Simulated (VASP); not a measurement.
Crystal: ZrAl3N4.

```
CELL_PARAMETERS angstrom
3.02626 0.00000 0.00000
0.00000 3.02626 0.00000
0.00000 0.00000 8.51172
ATOMIC_POSITIONS crystal
Zr 0.00000 0.00000 0.00000
Al 0.50000 0.50000 0.26740
Al 0.00000 0.00000 0.50000
Al 0.50000 0.50000 0.73260
N 0.00000 0.00000 0.27002
N 0.50000 0.50000 0.50000
N 0.00000 0.00000 0.72998
N 0.50000 0.50000 0.00000
```

| Item | Value |
| --- | --- |
| Program | VASP 6.6.1 |
| Task | relaxation of cell and atoms |
| Functional | LDA |
| Potentials or basis | VASP PAW LDA potentials, release 64 (Zr_sv, Al, N) |
| Cutoff | 600 eV |
| k mesh | 12 × 12 × 6 |
| Occupations | gaussian, width 0.1 eV |
| Spin | no spin polarisation |

At the start: pressure -10.0 GPa; volume 9.74 Å³/atom.

Problem. Where does the relaxation end?

Solution. Over 8 steps the energy falls by 13.3 meV/atom and the volume is 9.34 Å³/atom (-4.2 %); space group P4/mmm (No. 123, to 0.1 Å) before and after.

The path:
```
step  energy change (eV)  largest force (eV/Å)  pressure (GPa)  volume (Å³)
   1              0.0000                0.0574           -9.95        77.95
   2              0.0389                0.4425           13.68        71.32
   3             -0.1027                0.1801           -0.10        74.80
   4             -0.1027                0.1844            0.12        74.74
   5             -0.1055                0.0824            0.14        74.69
   6             -0.1066                0.0583            0.18        74.64
   7             -0.1066                0.0500           -0.23        74.75
   8             -0.1067                0.0034           -0.04        74.70
```

Final structure:
```
Zr Al N
1.0
     2.98929    0.00000    0.00000
     0.00000    2.98929    0.00000
     0.00000    0.00000    8.35929
Zr Al N
1 3 4
Direct
  0.00000 0.00000 0.00000
  0.50000 0.50000 0.26552
  0.00000 0.00000 0.50000
  0.50000 0.50000 0.73448
  0.00000 0.00000 0.26896
  0.50000 0.50000 0.50000
  0.00000 0.00000 0.73104
  0.50000 0.50000 0.00000
```

Caveat: an odd number of electrons without spin polarisation forces a metal; a magnetic or distorted state may lie lower.

The LDA cell relaxation behind this (8 atoms in its input) needed 26 min on one MPI rank of virtual AMD Turin. Command: `mpirun -np 1 vasp_std > vasp.out`. The host was shared with other jobs.
